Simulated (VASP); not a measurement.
Write the native input for VASP 6.6.1 that does the following.

| Item | Value |
| --- | --- |
| Task | single point |
| Functional | LDA |
| Potentials or basis | VASP PAW LDA potentials, release 64 (B) |
| Cutoff | 500 eV |
| k mesh | 26 × 26 × 26 |
| Occupations | fermi-dirac, width 0.08 eV |
| Spin | no spin polarisation |
| Dipole correction | no |
| Further INCAR settings | ALGO = Normal; EDIFF = 1e-06; NBANDS = 8 |

The structure of B lies in POSCAR:

```
B
1.0
    0.0000000000      1.2067754465      1.2067754465
    1.2067754465      0.0000000000      1.2067754465
    1.2067754465      1.2067754465      0.0000000000
B
1
Direct
    0.0000000000      0.0000000000      0.0000000000
```

This isn't the form of B at room conditions, which is rhombohedral.

One way to write it, as run:

INCAR

```
PREC = Accurate
ENCUT = 500
EDIFF = 1E-6
ISMEAR = -1
SIGMA = 0.08
LREAL = False
LASPH = True
NELM = 120
ALGO = Normal
ISIF = 2
LWAVE = False
LCHARG = False
NBANDS = 8
GGA_COMPAT = False
```

KPOINTS

```
regular mesh
0
Gamma
  26 26 26
```

Potentials or basis: VASP PAW LDA potentials, release 64 (B).

Command:

```console
$ cat potpaw_LDA.64/B/POTCAR > POTCAR
$ mpirun -np 1 vasp_std > vasp.out
```

Results of the run:

```yaml
Pressure: 331.2 GPa
Band_gap_on_the_k_mesh: zero (an odd number of electrons rules out a gap without spin polarisation)
```

Caveat: the cell stands under pressure; an odd number of electrons without spin polarisation forces a metal; a magnetic or distorted state may lie lower.

It took 7.1 s on 1 thread of Intel Xeon 8481C (shared host), peak memory 0.11 GiB.
